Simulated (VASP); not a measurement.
# HfB3 (Fm-3m) in VASP: single point with PBE

Aim: the single point of HfB3 with PBE.

Everything below comes from runs of VASP 6.6.1. Logs are shortened: lines on timing, memory, paths and dates and some standing lists are left out, and cuts for length are marked.

### 1 The cell of the first run

Symmetry: Fm-3m, No. 225, cubic system. Conventional cell: a = 5.486 Å, b = 5.486 Å, c = 5.486 Å, α = 90.00°, β = 90.00°, γ = 90.00°. Within 3.1 Å of Hf (site symmetry m-3m) lie 14 B at 2.38 to 2.74 Å. Within 3.1 Å of B (site symmetry m-3m) lie 8 B at 2.38 Å and 6 Hf at 2.74 Å. Within 3.1 Å of B (site symmetry -43m) lie 4 Hf at 2.38 Å and 10 B at 2.38 to 2.74 Å.

The cell was generated, and may not be a known phase.

### 2 Single point, PBE

INCAR reads:

```
SYSTEM = HfB3
PREC = Accurate ; ENCUT = 500
EDIFF = 1E-6 ; ISMEAR = 0
SIGMA = 0.1 ; LREAL = .FALSE.
LASPH = .TRUE. ; NELM = 120
ALGO = Normal ; ISIF = 2
LWAVE = .FALSE. ; LCHARG = .TRUE.
GGA = PE ; LELF = .TRUE.
LVHAR = .TRUE. ; NBANDS = 18
GGA_COMPAT = .FALSE.
```

KPOINTS reads:

```
Automatic mesh
0
G
  6 6 6
  0 0 0
```

POSCAR reads:

```
HfB3
1.0
    0.0000000000      2.7429375834      2.7429375834
    2.7429375834      0.0000000000      2.7429375834
    2.7429375834      2.7429375834      0.0000000000
Hf B
1 3
Direct
    0.0000000000      0.0000000000      0.0000000000
    0.5000000000      0.5000000000      0.5000000000
    0.2500000000      0.2500000000      0.2500000000
    0.7500000000      0.7500000000      0.7500000000
```

Potentials or basis: VASP PAW PBE potentials, release 64 (Hf_pv, B).

Launch:

```sh
$ cat potpaw_PBE.64/Hf_pv/POTCAR potpaw_PBE.64/B/POTCAR > POTCAR
$ mpirun -np 1 vasp_std > vasp.out
```

OUTCAR:

```text
SYSTEM = HfB3
   PREC = Accurate
   ENCUT = 500
   EDIFF = 1E-6
   ISMEAR = 0
   LREAL = .FALSE.
   LASPH = .TRUE.
   NELM = 120
   ISIF = 2
   GGA = PE

 ion  position               nearest neighbor table
   1  0.000  0.000  0.000-   4 2.38   4 2.38   4 2.38   3 2.38   4 2.38   3 2.38   3 2.38   3 2.38
                             2 2.74   2 2.74   2 2.74   2 2.74   2 2.74   2 2.74
   2  0.500  0.500  0.500-   1 2.74   1 2.74   1 2.74   1 2.74   1 2.74   1 2.74
   3  0.250  0.250  0.250-   1 2.38   1 2.38   1 2.38   1 2.38
   4  0.750  0.750  0.750-   1 2.38   1 2.38   1 2.38   1 2.38

  LATTYP: Found a face centered cubic cell.
 ALAT       =     5.4858751668

  Lattice vectors:

 A1 = (   0.0000000000,   2.7429375834,   2.7429375834)
 A2 = (   2.7429375834,   0.0000000000,   2.7429375834)
 A3 = (   2.7429375834,   2.7429375834,   0.0000000000)

Analysis of symmetry for initial positions (statically):
=====================================================================
 Subroutine PRICEL returns:
 Original cell was already a primitive cell.

 Routine SETGRP: Setting up the symmetry group for a
 face centered cubic supercell.

 Subroutine GETGRP returns: Found 48 space group operations
 (whereof 48 operations were pure point group operations)
 out of a pool of 48 trial point group operations.

The static configuration has the point symmetry O_h .

Analysis of symmetry for dynamics (positions and initial velocities):
=====================================================================
 Subroutine PRICEL returns:
 Original cell was already a primitive cell.

 Routine SETGRP: Setting up the symmetry group for a
 face centered cubic supercell.

 Subroutine GETGRP returns: Found 48 space group operations
 (whereof 48 operations were pure point group operations)
 out of a pool of 48 trial point group operations.

The dynamic configuration has the point symmetry O_h .

 Subroutine INISYM returns: Found 48 space group operations
 (whereof 48 operations are pure point group operations),
 and found     1 'primitive' translations

----------------------------------------------------------------------------------------

                                     Primitive cell

  volume of cell :      41.2741

  direct lattice vectors                    reciprocal lattice vectors
     0.000000000  2.742937583  2.742937583    -0.182286321  0.182286321  0.182286321
     2.742937583  0.000000000  2.742937583     0.182286321 -0.182286321  0.182286321
     2.742937583  2.742937583  0.000000000     0.182286321  0.182286321 -0.182286321

  length of vectors
     3.879099531  3.879099531  3.879099531     0.315729169  0.315729169  0.315729169

  position of ions in fractional coordinates (direct lattice)
     0.000000000  0.000000000  0.000000000
     0.500000000  0.500000000  0.500000000
     0.250000000  0.250000000  0.250000000
     0.750000000  0.750000000  0.750000000

  ion indices of the primitive-cell ions
   primitive index   ion index
                 1           1
                 2           2
                 3           3
                 4           4

----------------------------------------------------------------------------------------

 KPOINTS: Automatic mesh

Automatic generation of k-mesh.
 Grid dimensions read from file:
 generate k-points for:    6    6    6

 Generating k-lattice:

  Cartesian coordinates                     Fractional coordinates (reciprocal lattice)
    -0.030381053  0.030381053  0.030381053     0.166666667  0.000000000  0.000000000
     0.030381053 -0.030381053  0.030381053     0.000000000  0.166666667  0.000000000
     0.030381053  0.030381053 -0.030381053     0.000000000  0.000000000  0.166666667

  Length of vectors
     0.052621528  0.052621528  0.052621528

  Shift w.r.t. Gamma in fractional coordinates (k-lattice)
     0.000000000  0.000000000  0.000000000

 Subroutine IBZKPT returns following result:
 ===========================================

 Found     16 irreducible k-points:

 Following reciprocal coordinates:
            Coordinates               Weight
  0.000000  0.000000  0.000000      1.000000
  0.166667  0.000000  0.000000      8.000000
  0.333333  0.000000  0.000000      8.000000
  0.500000  0.000000  0.000000      4.000000
  0.166667  0.166667  0.000000      6.000000
  0.333333  0.166667  0.000000     24.000000
[... 8 lines left out ...]
 -0.333333  0.333333  0.166667     24.000000
 -0.333333  0.500000  0.166667     12.000000
   k-points           NKPTS =     16   k-points in BZ     NKDIM =     16   number of bands    NBANDS=     18
   number of dos      NEDOS =    301   number of ions     NIONS =      4
   total plane-waves  NPLWV =  21952
   dimension x,y,z NGX =    28 NGY =   28 NGZ =   28
   dimension x,y,z NGXF=    56 NGYF=   56 NGZF=   56
   ions per type =               1   3
   NGX,Y,Z   is equivalent  to a cutoff of  12.00, 12.00, 12.00 a.u.
   NGXF,Y,Z  is equivalent  to a cutoff of  24.00, 24.00, 24.00 a.u.
 SYSTEM =  HfB3
   PREC   = accura    normal or accurate (medium, high low for compatibility)
   ISTART =      0    job   : 0-new  1-cont  2-samecut
   ICHARG =      2    charge: 1-file 2-atom 10-const
   ISPIN  =      1    spin polarized calculation?
   LNONCOLLINEAR =      F non collinear calculations
   LSORBIT =      F    spin-orbit coupling
   LASPH  =      T    aspherical Exc in radial PAW
   ENCUT  =  500.0 eV  36.75 Ry    6.06 a.u.   7.07  7.07  7.07*2*pi/ulx,y,z
   NELM   =    120;   NELMIN=  2; NELMDL= -5     # of ELM steps
   EDIFF  = 0.1E-05   stopping-criterion for ELM
   LREAL  =      F    real-space projection
   EDIFFG = 0.1E-04   stopping-criterion for IOM
   NSW    =      0    number of steps for IOM
   IBRION =     -1    ionic relax: 0-MD 1-quasi-New 2-CG
   NFREE  =      0    steps in history (QN), initial steepest desc. (CG)
   ISIF   =      2    stress and relaxation
   ISYM   =      2    0-nonsym 1-usesym 2-fastsym
   POTIM  = 0.5000    time-step for ionic-motion
   TEBEG  =    0.0;   TEEND  =   0.0 temperature during run
   PSTRESS=    0.0 pullay stress
   NELECT =      19.0000    total number of electrons
   NUPDOWN=      -1.0000    fix difference up-down
   EMIN   =  10.00;   EMAX   =-10.00  energy-range for DOS
   EFERMI =   0.00;   METHOD = LEGACY
   ISMEAR =     0;   SIGMA  =   0.10  broadening in eV -4-tet -1-fermi 0-gaus
   EFERMI_NEDOS =   21; number of points for ismear=-14 and -15
   IALGO  =     38    algorithm
   IMIX   =      4    mixing-type and parameters
     AMIX     =   0.40;   BMIX     =  1.00
     AMIX_MAG =   1.60;   BMIX_MAG =  1.00
  volume/ion in A,a.u.               =      10.32        69.63
  Fermi-wavevector in a.u.,A,eV,Ry     =   1.264057  2.388722 21.739946  1.597841
  Thomas-Fermi vector in A             =   2.397382
   LORBIT       =      0    0 simple, 1 ext, 2 COOP (PROOUT), +10 PAW based schemes
   GGA     = PE    functional components
   LHFCALC =     F    Hartree Fock is set to
   AEXX    =    0.0000 exact exchange contribution
   IVDW    =     0    specifies the selected vdW correction
   LEPSILON=     F    determine dielectric tensor
   LRPA    =     F    only Hartree local field effects (RPA)
 non-spin polarized calculation
 Gauss-broadening in eV      SIGMA  =   0.10
  energy-cutoff  :      500.00
  volume of cell :       41.27
 maximum number of plane-waves:      1067
   NGX = 15   NGY = 15   NGZ = 15

 number of electron      18.9999997 magnetization

 Free energy of the ion-electron system (eV)
  ---------------------------------------------------
  ext. energy  EPLUGINS =         0.00000000
  ---------------------------------------------------
  free energy    TOTEN  =       -25.44471483 eV

  energy without entropy =      -25.43541788  energy(sigma->0) =      -25.44006635

 E-fermi :   6.8774     XC(G=0): -12.0635

 val. band max:        6.8164219726   @ k =   0.5000   0.0000   0.0000
 cond. band min:       6.9859787036   @ k =   0.5000   0.3333   0.0000
 fundamental gap:      0.1695567310
 Fermi energy:         6.8774045788

 k-point     1 :       0.0000    0.0000    0.0000
  band No.  band energies     occupation
      1     -23.8786      2.00000
      2     -23.8786      2.00000
      3     -23.8786      2.00000
      4      -6.3725      2.00000
      5       2.3215      2.00000
      6       2.3215      2.00000
[... 10 lines left out ...]
     17      11.7928      0.00000
     18      17.0666      0.00000

 k-point     2 :       0.1667    0.0000    0.0000
  band No.  band energies     occupation
      1     -23.9214      2.00000
      2     -23.8845      2.00000
      3     -23.8845      2.00000
      4      -5.9161      2.00000
      5       0.9520      2.00000
      6       2.3845      2.00000
[... 10 lines left out ...]
     17      11.1954      0.00000
     18      17.0934      0.00000

 k-point     3 :       0.3333    0.0000    0.0000
  band No.  band energies     occupation
      1     -24.0055      2.00000
      2     -23.8965      2.00000
      3     -23.8965      2.00000
      4      -4.6670      2.00000
      5      -0.9931      2.00000
      6       2.1192      2.00000
[... 10 lines left out ...]
     17      12.0934      0.00000
     18      16.5580      0.00000

 k-point     4 :       0.5000    0.0000    0.0000
  band No.  band energies     occupation
      1     -24.0468      2.00000
      2     -23.9025      2.00000
      3     -23.9025      2.00000
      4      -3.1155      2.00000
      5      -2.7087      2.00000
      6       1.8863      2.00000
[... 207 lines left out ...]
      4      -3.6719      2.00000
      5      -0.5060      2.00000
      6      -0.2958      2.00000
[... 10 lines left out ...]
     17      13.8598      0.00000
     18      15.6134      0.00000

 k-point    15 :      -0.3333    0.3333    0.1667
  band No.  band energies     occupation
      1     -24.0098      2.00000
      2     -23.9679      2.00000
      3     -23.9276      2.00000
      4      -2.2890      2.00000
      5      -1.8842      2.00000
      6      -0.3677      2.00000
[... 10 lines left out ...]
     17      13.8006      0.00000
     18      15.1493      0.00000

 k-point    16 :      -0.3333    0.5000    0.1667
  band No.  band energies     occupation
      1     -24.0124      2.00000
      2     -23.9663      2.00000
      3     -23.9438      2.00000
      4      -2.1970      2.00000
      5      -1.2278      2.00000
      6      -0.7524      2.00000
[... 10 lines left out ...]
     17      13.7703      0.00000
     18      15.0189      0.00000

------------------------ aborting loop because EDIFF is reached ----------------------------------------

  FORCE on cell =-STRESS in cart. coord.  units (eV):
  Direction    XX          YY          ZZ          XY          YZ          ZX
  --------------------------------------------------------------------------------------
  -------------------------------------------------------------------------------------
  Total        0.0024171      0.0024171      0.0024171      0.0000000      0.0000000      0.0000000
  in kB        0.0938250      0.0938250      0.0938250      0.0000000      0.0000000      0.0000000
  external PRESSURE =       0.0938250 kB  Pullay stress =       0.0000000 kB

 VOLUME and BASIS-vectors are now :
 -----------------------------------------------------------------------------
  energy-cutoff  :      500.00
  volume of cell :       41.27
      direct lattice vectors                 reciprocal lattice vectors
     0.000000000  2.742937583  2.742937583    -0.182286321  0.182286321  0.182286321
     2.742937583  0.000000000  2.742937583     0.182286321 -0.182286321  0.182286321
     2.742937583  2.742937583  0.000000000     0.182286321  0.182286321 -0.182286321

 POSITION                                       TOTAL-FORCE (eV/Angst)
 -----------------------------------------------------------------------------------
      0.00000      0.00000      0.00000         0.000000     -0.000000     -0.000000
      2.74294      2.74294      2.74294         0.000000     -0.000000     -0.000000
      1.37147      1.37147      1.37147        -0.000000     -0.000000     -0.000000
      4.11441      4.11441      4.11441         0.000000      0.000000      0.000000
 -----------------------------------------------------------------------------------
    total drift:                               -0.000000     -0.000000      0.000000

  FREE ENERGIE OF THE ION-ELECTRON SYSTEM (eV)
  ---------------------------------------------------
  free  energy   TOTEN  =       -25.4447148287 eV

  energy  without entropy=      -25.4354178808  energy(sigma->0) =      -25.44006635
```

Run time: 17 s. Hardware: 1 thread of Intel Xeon 8481C, shared host; peak memory 0.16 GiB.

What came out:

```yaml
Free_energy: -25.4447 eV
Pressure: 0.0 GPa
Band_gap_on_the_k_mesh: zero (an odd number of electrons rules out a gap without spin polarisation)
```

Caveat: spin-orbit coupling is left out, which moves the levels of the heavy elements; an odd number of electrons without spin polarisation forces a metal; a magnetic or distorted state may lie lower.

The gap in the log of VASP goes by the Fermi energy; the results here count the filled bands.